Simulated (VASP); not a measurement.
# Ga3As2P (P3m1) in VASP: notebook

Aim: see how the results for Ga3As2P move with the level of theory and the settings. Levels: PBE, PBE0. Tasks: single point.

Program: VASP 6.6.1. These are calculated values, not measurements. Logs are shortened: lines on timing, memory, paths and dates and some standing lists are left out, and cuts for length are marked.

### Step 1. The cell of the first run

The structure is trigonal, space group P3m1 (No. 156). The conventional cell has a = 4.004 Å, b = 4.004 Å, c = 9.813 Å, α = 90.00°, β = 90.00°, γ = 120.00°. P (site symmetry 3m) has 4 Ga at 2.39 to 2.43 Å within 3.2 Å. Within 3.3 Å of As (site symmetry 3m) lie 4 Ga at 2.46 to 2.49 Å. As (site symmetry 3m) has 4 Ga at 2.46 to 2.48 Å within 3.3 Å. Within 3.2 Å of Ga (site symmetry 3m) lie 3 P at 2.43 Å and 1 As at 2.49 Å. Ga (site symmetry 3m) has 4 As at 2.46 to 2.48 Å within 3.3 Å. Within 3.2 Å of Ga (site symmetry 3m) lie 1 P at 2.39 Å and 3 As at 2.46 Å.

### Step 2. Single point, PBE

Contents of INCAR:

```
  ALGO = Normal
  EDIFF = 1E-6
  ENCUT = 520
  GGA = PE
  ISIF = 2
  ISMEAR = -1
  LASPH = T
  LCHARG = F
  LREAL = F
  LWAVE = F
  NBANDS = 36
  NELM = 60
  PREC = Accurate
  SIGMA = 0.02
```

Contents of KPOINTS:

```
k-points
0
Gamma
  12 12 4
```

Contents of POSCAR:

```
Ga3As2P
1.0
    4.0039780379      0.0000000000      0.0000000000
   -2.0019890190      3.4675466970      0.0000000000
    0.0000000000      0.0000000000      9.8133550502
P As Ga
1 2 3
Direct
    0.0000000000      0.0000000000      0.0000255734
    0.3333333333      0.6666666667      0.3300920807
    0.6666666667      0.3333333333      0.6695974572
    0.3333333333      0.6666666667      0.0767551406
    0.6666666667      0.3333333333      0.4168376174
    0.0000000000      0.0000000000      0.7566921307
```

Potentials or basis: VASP PAW PBE potentials, release 64 (P, As, Ga_d).

On the command line:

```sh
cat potpaw_PBE.64/P/POTCAR potpaw_PBE.64/As/POTCAR potpaw_PBE.64/Ga_d/POTCAR > POTCAR
mpirun -np 1 vasp_std > vasp.out
```

OUTCAR:

```text
EDIFF = 1E-6
   ENCUT = 520
   GGA = PE
   ISIF = 2
   ISMEAR = -1
   LASPH = T
   LREAL = F
   NELM = 60
   PREC = Accurate

 ion  position               nearest neighbor table
   1  0.000  0.000  0.000-   6 2.39   4 2.43   4 2.43   4 2.43
   2  0.333  0.667  0.330-   5 2.46   5 2.46   5 2.46   4 2.49
   3  0.667  0.333  0.670-   6 2.46   6 2.46   6 2.46   5 2.48
   4  0.333  0.667  0.077-   1 2.43   1 2.43   1 2.43   2 2.49
   5  0.667  0.333  0.417-   2 2.46   2 2.46   2 2.46   3 2.48
   6  0.000  0.000  0.757-   1 2.39   3 2.46   3 2.46   3 2.46

  LATTYP: Found a hexagonal cell.
 ALAT       =     4.0039780379
 C/A-ratio  =     2.4509013180

  Lattice vectors:

 A1 = (   4.0039780379,   0.0000000000,   0.0000000000)
 A2 = (  -2.0019890190,   3.4675466970,   0.0000000000)
 A3 = (   0.0000000000,   0.0000000000,   9.8133550502)

Analysis of symmetry for initial positions (statically):
=====================================================================
 Subroutine PRICEL returns:
 Original cell was already a primitive cell.

 Routine SETGRP: Setting up the symmetry group for a
 hexagonal supercell.

 Subroutine GETGRP returns: Found  6 space group operations
 (whereof  6 operations were pure point group operations)
 out of a pool of 24 trial point group operations.

The static configuration has the point symmetry C_3v.

Analysis of symmetry for dynamics (positions and initial velocities):
=====================================================================
 Subroutine PRICEL returns:
 Original cell was already a primitive cell.

 Routine SETGRP: Setting up the symmetry group for a
 hexagonal supercell.

 Subroutine GETGRP returns: Found  6 space group operations
 (whereof  6 operations were pure point group operations)
 out of a pool of 24 trial point group operations.

The dynamic configuration has the point symmetry C_3v.

 Subroutine INISYM returns: Found  6 space group operations
 (whereof  6 operations are pure point group operations),
 and found     1 'primitive' translations

----------------------------------------------------------------------------------------

                                     Primitive cell

  volume of cell :     136.2484

  direct lattice vectors                    reciprocal lattice vectors
     4.003978038  0.000000000  0.000000000     0.249751620  0.144194165  0.000000000
    -2.001989019  3.467546697  0.000000000     0.000000000  0.288388330  0.000000000
     0.000000000  0.000000000  9.813355050     0.000000000  0.000000000  0.101901948

  length of vectors
     4.003978038  4.003978038  9.813355050     0.288388330  0.288388330  0.101901948

  position of ions in fractional coordinates (direct lattice)
     0.000000000  0.000000000  0.000025573
     0.333333333  0.666666667  0.330092081
     0.666666667  0.333333333  0.669597457
     0.333333333  0.666666667  0.076755141
     0.666666667  0.333333333  0.416837617
     0.000000000  0.000000000  0.756692131

  ion indices of the primitive-cell ions
   primitive index   ion index
                 1           1
                 2           2
                 3           3
                 4           4
                 5           5
                 6           6

----------------------------------------------------------------------------------------

 KPOINTS: k-points

Automatic generation of k-mesh.
 Grid dimensions read from file:
 generate k-points for:   12   12    4

 Generating k-lattice:

  Cartesian coordinates                     Fractional coordinates (reciprocal lattice)
     0.020812635  0.012016180  0.000000000     0.083333333  0.000000000  0.000000000
     0.000000000  0.024032361  0.000000000     0.000000000  0.083333333  0.000000000
     0.000000000  0.000000000  0.025475487     0.000000000  0.000000000  0.250000000

  Length of vectors
     0.024032361  0.024032361  0.025475487

  Shift w.r.t. Gamma in fractional coordinates (k-lattice)
     0.000000000  0.000000000  0.000000000

 Subroutine IBZKPT returns following result:
 ===========================================

 Found     69 irreducible k-points:

 Following reciprocal coordinates:
            Coordinates               Weight
  0.000000  0.000000  0.000000      1.000000
  0.083333  0.000000  0.000000      6.000000
  0.166667  0.000000  0.000000      6.000000
  0.250000  0.000000  0.000000      6.000000
  0.333333  0.000000  0.000000      6.000000
  0.416667  0.000000  0.000000      6.000000
[... 16 lines left out ...]
  0.166667  0.000000  0.250000      6.000000
  0.000000  0.166667  0.250000      6.000000
 [... further k-points ...]
   k-points           NKPTS =     69   k-points in BZ     NKDIM =     69   number of bands    NBANDS=     36
   number of dos      NEDOS =    301   number of ions     NIONS =      6
   total plane-waves  NPLWV =  72000
   dimension x,y,z NGX =    30 NGY =   30 NGZ =   80
   dimension x,y,z NGXF=    60 NGYF=   60 NGZF=  160
   ions per type =               1   2   3
   NGX,Y,Z   is equivalent  to a cutoff of  12.46, 12.46, 13.55 a.u.
   NGXF,Y,Z  is equivalent  to a cutoff of  24.91, 24.91, 27.11 a.u.
 SYSTEM =  unknown system
   PREC   = accura    normal or accurate (medium, high low for compatibility)
   ISTART =      0    job   : 0-new  1-cont  2-samecut
   ICHARG =      2    charge: 1-file 2-atom 10-const
   ISPIN  =      1    spin polarized calculation?
   LNONCOLLINEAR =      F non collinear calculations
   LSORBIT =      F    spin-orbit coupling
   LASPH  =      T    aspherical Exc in radial PAW
   ENCUT  =  520.0 eV  38.22 Ry    6.18 a.u.   7.44  7.44 18.25*2*pi/ulx,y,z
   NELM   =     60;   NELMIN=  2; NELMDL= -5     # of ELM steps
   EDIFF  = 0.1E-05   stopping-criterion for ELM
   LREAL  =      F    real-space projection
   EDIFFG = 0.1E-04   stopping-criterion for IOM
   NSW    =      0    number of steps for IOM
   IBRION =     -1    ionic relax: 0-MD 1-quasi-New 2-CG
   NFREE  =      0    steps in history (QN), initial steepest desc. (CG)
   ISIF   =      2    stress and relaxation
   ISYM   =      2    0-nonsym 1-usesym 2-fastsym
   POTIM  = 0.5000    time-step for ionic-motion
   TEBEG  =    0.0;   TEEND  =   0.0 temperature during run
   PSTRESS=    0.0 pullay stress
   NELECT =      54.0000    total number of electrons
   NUPDOWN=      -1.0000    fix difference up-down
   EMIN   =  10.00;   EMAX   =-10.00  energy-range for DOS
   EFERMI =   0.00;   METHOD = LEGACY
   ISMEAR =    -1;   SIGMA  =   0.02  broadening in eV -4-tet -1-fermi 0-gaus
   EFERMI_NEDOS =   21; number of points for ismear=-14 and -15
   IALGO  =     38    algorithm
   IMIX   =      4    mixing-type and parameters
     AMIX     =   0.40;   BMIX     =  1.00
     AMIX_MAG =   1.60;   BMIX_MAG =  1.00
  volume/ion in A,a.u.               =      22.71       153.24
  Fermi-wavevector in a.u.,A,eV,Ry     =   1.202529  2.272450 19.675060  1.446076
  Thomas-Fermi vector in A             =   2.338308
   LORBIT       =      0    0 simple, 1 ext, 2 COOP (PROOUT), +10 PAW based schemes
   GGA     = PE    functional components
   LHFCALC =     F    Hartree Fock is set to
   AEXX    =    0.0000 exact exchange contribution
   IVDW    =     0    specifies the selected vdW correction
   LEPSILON=     F    determine dielectric tensor
   LRPA    =     F    only Hartree local field effects (RPA)
 non-spin polarized calculation
  energy-cutoff  :      520.00
  volume of cell :      136.25
 maximum number of plane-waves:      3715
 NGX is ok and might be reduce to    30
   NGX = 15   NGY = 15   NGZ = 37

 number of electron      53.9999970 magnetization

 Free energy of the ion-electron system (eV)
  ---------------------------------------------------
  ext. energy  EPLUGINS =         0.00000000
  ---------------------------------------------------
  free energy    TOTEN  =       -25.62121900 eV

  energy without entropy =      -25.62121900  energy(sigma->0) =      -25.62121900

 E-fermi :   4.1182     XC(G=0):  -9.4842

 val. band max:        3.8474111456   @ k =   0.0000   0.0000   0.0000
 cond. band min:       4.3741317373   @ k =   0.0000   0.0000   0.0000
 fundamental gap:      0.5267205917
 Fermi energy:         4.1181822950

 k-point     1 :       0.0000    0.0000    0.0000
  band No.  band energies     occupation
      1     -11.0288      2.00000
      2     -10.9772      2.00000
      3     -10.9772      2.00000
      4     -10.9168      2.00000
      5     -10.9168      2.00000
      6     -10.8967      2.00000
[... 28 lines left out ...]
     35       8.3463      0.00000
     36       8.6605      0.00000

 k-point     2 :       0.0833    0.0000    0.0000
  band No.  band energies     occupation
      1     -11.0290      2.00000
      2     -10.9798      2.00000
      3     -10.9754      2.00000
      4     -10.9178      2.00000
      5     -10.9165      2.00000
      6     -10.8976      2.00000
[... 28 lines left out ...]
     35       8.4676      0.00000
     36       8.5904      0.00000

 k-point     3 :       0.1667    0.0000    0.0000
  band No.  band energies     occupation
      1     -11.0304      2.00000
      2     -10.9859      2.00000
      3     -10.9708      2.00000
      4     -10.9203      2.00000
      5     -10.9154      2.00000
      6     -10.9008      2.00000
[... 28 lines left out ...]
     35       8.7204      0.00000
     36       8.9029      0.00000
[... 742 lines left out ...]
 k-point    23 :       0.1667    0.0000    0.2500
  band No.  band energies     occupation
      1     -11.0305      2.00000
      2     -10.9858      2.00000
      3     -10.9708      2.00000
      4     -10.9202      2.00000
      5     -10.9154      2.00000
      6     -10.8997      2.00000
[... 28 lines left out ...]
     35       8.8603      0.00000
     36       8.8698      0.00000

 k-point    24 :       0.0000    0.1667    0.2500
  band No.  band energies     occupation
      1     -11.0305      2.00000
      2     -10.9859      2.00000
      3     -10.9708      2.00000
      4     -10.9204      2.00000
      5     -10.9154      2.00000
      6     -10.8999      2.00000
[... 28 lines left out ...]
     35       8.7162      0.00000
     36       9.1191      0.00000

 [... further k-points ...]

------------------------ aborting loop because EDIFF is reached ----------------------------------------

  FORCE on cell =-STRESS in cart. coord.  units (eV):
  Direction    XX          YY          ZZ          XY          YZ          ZX
  --------------------------------------------------------------------------------------
  -------------------------------------------------------------------------------------
  Total        0.1259223      0.1259223      0.1243344     -0.0000000      0.0000000      0.0000000
  in kB        1.4807501      1.4807501      1.4620777     -0.0000000      0.0000000      0.0000000
  external PRESSURE =       1.4745260 kB  Pullay stress =       0.0000000 kB

 VOLUME and BASIS-vectors are now :
 -----------------------------------------------------------------------------
  energy-cutoff  :      520.00
  volume of cell :      136.25
      direct lattice vectors                 reciprocal lattice vectors
     4.003978038  0.000000000  0.000000000     0.249751620  0.144194165  0.000000000
    -2.001989019  3.467546697  0.000000000     0.000000000  0.288388330  0.000000000
     0.000000000  0.000000000  9.813355050     0.000000000  0.000000000  0.101901948

 POSITION                                       TOTAL-FORCE (eV/Angst)
 -----------------------------------------------------------------------------------
      0.00000      0.00000      0.00025         0.000000     -0.000000     -0.002738
     -0.00000      2.31170      3.23931         0.000000     -0.000000     -0.000062
      2.00199      1.15585      6.57100         0.000000     -0.000000      0.001903
     -0.00000      2.31170      0.75323        -0.000000      0.000000     -0.011390
      2.00199      1.15585      4.09058        -0.000000      0.000000     -0.001774
      0.00000      0.00000      7.42569         0.000000     -0.000000      0.014062
 -----------------------------------------------------------------------------------
    total drift:                               -0.000005      0.000003      0.000405

  FREE ENERGIE OF THE ION-ELECTRON SYSTEM (eV)
  ---------------------------------------------------
  free  energy   TOTEN  =       -25.6212190019 eV

  energy  without entropy=      -25.6212189964  energy(sigma->0) =      -25.62121900
```

Wall time 5 min (1 thread of Intel Xeon Platinum 8488C (Sapphire Rapids), shared host); peak memory 0.44 GiB.

Results:

```yaml
Free_energy: -25.6212 eV
Pressure: 0.1 GPa
Largest_force: 0.014 eV/Å
Band_gap_on_the_k_mesh: 0.53 eV
```

Forces in eV/Å, atoms in the order of the input:
```
P    0.000  0.000 -0.003
As   0.000  0.000  0.000
As   0.000  0.000  0.002
Ga   0.000  0.000 -0.011
Ga   0.000  0.000 -0.002
Ga   0.000  0.000  0.014
```

Caveat: semilocal functionals underestimate gaps, and a narrow one can read as zero. A k mesh can miss the band edges.

### Step 3. Single point, PBE0

This run uses another cell than the first one, of 21.88 Å³/atom.

Contents of POSCAR:

```
Ga3As2P
1.0
    3.9572755277      0.0000000000      0.0000000000
   -1.9786377639      3.4271011368      0.0000000000
    0.0000000000      0.0000000000      9.6817786341
P As Ga
1 2 3
Direct
    0.0000000000      0.0000000000      0.0001135364
    0.3333333333      0.6666666667      0.3303854677
    0.6666666667      0.3333333333      0.6694581247
    0.3333333333      0.6666666667      0.0770846615
    0.6666666667      0.3333333333      0.4167669734
    0.0000000000      0.0000000000      0.7561912363
```

Contents of INCAR.step1:

```
SYSTEM = Ga3As2P
ALGO = Normal
EDIFF = 1E-5
ENCUT = 520
GGA = PE
ISIF = 2
ISMEAR = 0
KPAR = 4
LASPH = .TRUE.
LCHARG = .FALSE.
LREAL = .FALSE.
LWAVE = .TRUE.
NBANDS = 36
NELM = 60
PREC = Accurate
SIGMA = 0.01
```

Contents of INCAR.step2:

```
SYSTEM = Ga3As2P
AEXX = 0.25
ALGO = Normal
EDIFF = 1E-6
ENCUT = 520
GGA = PE
ISIF = 2
ISMEAR = 0
ISTART = 1
KPAR = 4
LASPH = .TRUE.
LCHARG = .FALSE.
LHFCALC = .TRUE.
LREAL = .FALSE.
LWAVE = .FALSE.
NBANDS = 36
NELM = 60
PREC = Accurate
PRECFOCK = Fast
SIGMA = 0.01
```

Contents of KPOINTS:

```
k-points
0
G
  6 6 2
  0 0 0
```

Potentials or basis: VASP PAW PBE potentials, release 64 (P, As, Ga_d).

On the command line:

```sh
cat potpaw_PBE.64/P/POTCAR potpaw_PBE.64/As/POTCAR potpaw_PBE.64/Ga_d/POTCAR > POTCAR
cp INCAR.step1 INCAR
mpirun -np 4 vasp_std > vasp.out
cp INCAR.step2 INCAR
mpirun -np 4 vasp_std > vasp.out
```

Wall time 32 min (4 MPI ranks of Intel Xeon Platinum 8488C (Sapphire Rapids), shared host); peak memory 0.32 GiB.

The run converged. Its results:

```yaml
Free_energy: -33.1105 eV
Pressure: 0.2 GPa
Largest_force: 0.008 eV/Å
Band_gap_on_the_k_mesh: 2.34 eV
```

Forces on the atoms (eV/Å):
```
P    0.000  0.000  0.008
As   0.000  0.000 -0.008
As   0.000  0.000  0.001
Ga   0.000  0.000 -0.007
Ga   0.000  0.000  0.001
Ga   0.000  0.000  0.005
```

Levels at points of the mesh, in eV from the valence-band top:
```
           k point  band 23  band 24  band 25  band 26  band 27  band 28  band 29  band 30  band 31  band 32
(0.00, 0.00, 0.00)    -0.86    -0.86    -0.09     0.00     0.00     2.34     2.66     2.96     5.18     5.18
(0.50, 0.00, 0.00)    -3.08    -2.88    -2.82    -1.96    -1.71     2.72     2.97     3.77     3.94     5.97
(0.00, 0.00, 0.50)    -1.45    -0.57    -0.57    -0.27    -0.27     2.49     3.21     3.43     5.59     5.59
(0.50, 0.00, 0.50)    -3.63    -2.89    -2.52    -1.31    -1.28     2.55     3.04     3.34     4.79     4.83
```

Caveat: the PAW data sets were made with another functional, which shifts forces and pressure a little.
